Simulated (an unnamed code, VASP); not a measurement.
# Two plane-wave programs on Al3CrB

Contents of INCAR:

```
SYSTEM = Al3CrB
PREC = Accurate ; ENCUT = 500
EDIFF = 1E-6 ; ISMEAR = 0
SIGMA = 0.1 ; LREAL = .False.
LASPH = .True. ; NELM = 200
ALGO = Normal ; ISIF = 2
LWAVE = .False. ; LCHARG = .True.
ISPIN = 2 ; MAGMOM = 0 0 0 3 0
LORBIT = 11 ; LMAXMIX = 4
GGA = PE ; LELF = .True.
LVHAR = .True. ; NBANDS = 24
GGA_COMPAT = .False.
```

Contents of KPOINTS:

```
Automatic mesh
0
Gamma
  4 4 4
  0 0 0
```

Contents of POSCAR:

```
Al3CrB
1.0
    3.9035272000      0.0000000000      0.0000000000
    0.0000000000      3.9035272000      0.0000000000
    0.0000000000      0.0000000000      3.9035272000
Al Cr B
3 1 1
Direct
    0.0000000000      0.5000000000      0.0000000000
    0.0000000000      0.0000000000      0.5000000000
    0.5000000000      0.0000000000      0.0000000000
    0.5000000000      0.5000000000      0.5000000000
    0.0000000000      0.0000000000      0.0000000000
```

Input for the unnamed code:

```yaml
crystal:
  lattice:
    - [3.9035272, 0.0, 0.0]
    - [0.0, 3.9035272, 0.0]
    - [0.0, 0.0, 3.9035272]
  atoms:
    - { symbol: Al, position: [0.0, 0.5, 0.0] }
    - { symbol: Al, position: [0.0, 0.0, 0.5] }
    - { symbol: Al, position: [0.5, 0.0, 0.0] }
    - { symbol: Cr, position: [0.5, 0.5, 0.5], spin: 3.0 }
    - { symbol: B, position: [0.0, 0.0, 0.0] }
basis:
  ecutwfc: 420
kpoints:
  mp_grid: { grid: [4, 4, 4] }
hamiltonian:
  xc: pbe
scf:
  occupations: { method: gaussian, width: 0.1 }
  lower_state_search: "off"
output:
  forces: true
  stress: true
  eigenvalues: true
  populations: true
magnetization:
  spin_polarized: true
```

Change from the starting cell: species swapped into the CaTiO3 type (Pm-3m, No. 221).

Alike in both runs: task single point; functional PBE; k mesh 4 × 4 × 4; occupations gaussian, width 0.1 eV; collinear spin.

|  | VASP | unnamed code |
| --- | --- | --- |
| version | VASP 6.6.1 | unnamed code |
| potentials or method | VASP PAW PBE potentials, release 64 (Al, Cr_pv, B), cutoff 500 eV | scalar-relativistic, plane waves, PAW |
| valence electrons in the cell | 24 | 26 |

```tsv
	VASP	unnamed code	unnamed code less VASP
gap on the k mesh at the Fermi level (eV)	none	none	-
net moment per atom (μB)	0.65	0.65	0.000
size of the moment on the site where the two differ most (μB)	2.99	2.94	-0.045
```

Site moments also hang on the region over which each program counts them. A gap of «none» marks a metal or a gap that the smearing closes. VASP's potentials hold 24 valence electrons a cell and the unnamed code's 26, so a difference there can come from the potentials and not from the codes.

The k mesh is coarse, so the values compare programs but aren't converged.

How long it took:

|  | unnamed code | VASP |
| --- | --- | --- |
| wall time | 1.6 s | not given |
| run on | 1 thread | 1 core |
| processor | Intel Xeon 6975P-C (Granite Rapids) | Intel Xeon Platinum 8259CL (Skylake/Cascade Lake) |
| launch command | `dft run input.yaml --threads 1 --pin off --max-ram 2560MiB --backend cpu --events-out ev --progress --plain --runs-dir out` | `mpirun -np 1 vasp_std > vasp.out` |

Each time is that of a single run on a shared host, so it is rough. A time includes anything else that the run computed. The unnamed code was a development build.
